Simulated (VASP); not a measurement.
Write the native input for VASP 6.6.1 that does the following.

```
Task                   : single point
Functional             : PBEsol
Potentials or basis    : VASP PAW PBE potentials, release 64 (Fe)
Cutoff                 : 600 eV
k mesh                 : 17 × 17 × 10
Occupations            : fermi-dirac, width 0.08 eV
Spin                   : no spin polarisation
Dipole correction      : no
Further INCAR settings : ALGO = Normal; EDIFF = 1e-06; NBANDS = 15
```

The structure of Fe lies in POSCAR:

```
Fe
1.0
    2.4828407370      0.0000000000      0.0000000000
   -1.2414203685      2.1502031518      0.0000000000
    0.0000000000      0.0000000000      3.8419344700
Fe
2
Direct
    0.3333333333      0.6666666667      0.2500000000
    0.6666666667      0.3333333333      0.7500000000
```

This isn't the form of Fe at room conditions, which is bcc.

This cell differs from its parent crystal: equal xx and yy strain of +2 %.

The input as run:

INCAR

```
SYSTEM = Fe
ALGO = Normal ; EDIFF = 1E-6
ENCUT = 600 ; GGA = PS
GGA_COMPAT = .FALSE. ; ISIF = 2
ISMEAR = -1 ; LASPH = .TRUE.
LCHARG = .FALSE. ; LREAL = .FALSE.
LWAVE = .FALSE. ; NBANDS = 15
NELM = 120 ; PREC = Accurate
SIGMA = 0.08
```

KPOINTS

```
k-points
0
G
  17 17 10
  0 0 0
```

Potentials or basis: VASP PAW PBE potentials, release 64 (Fe).

Command:

```console
$ cat potpaw_PBE.64/Fe/POTCAR > POTCAR
$ mpirun -np 1 vasp_std > vasp.out
```

Results of the run:

```yaml
Pressure: -12.8 GPa
Band_gap_on_the_k_mesh: zero (bands 8 and 9 overlap by 1.76 eV)
```

Caveat: the cell differs from its parent crystal (equal xx and yy strain of +2 %); the stress differs along the axes, from -16 to -7 GPa; the PAW data sets were made with another functional, which shifts forces and pressure a little; the run has no spin polarisation.

It took 46 s on 1 thread of Intel Xeon 8481C (shared host), peak memory 0.18 GiB.
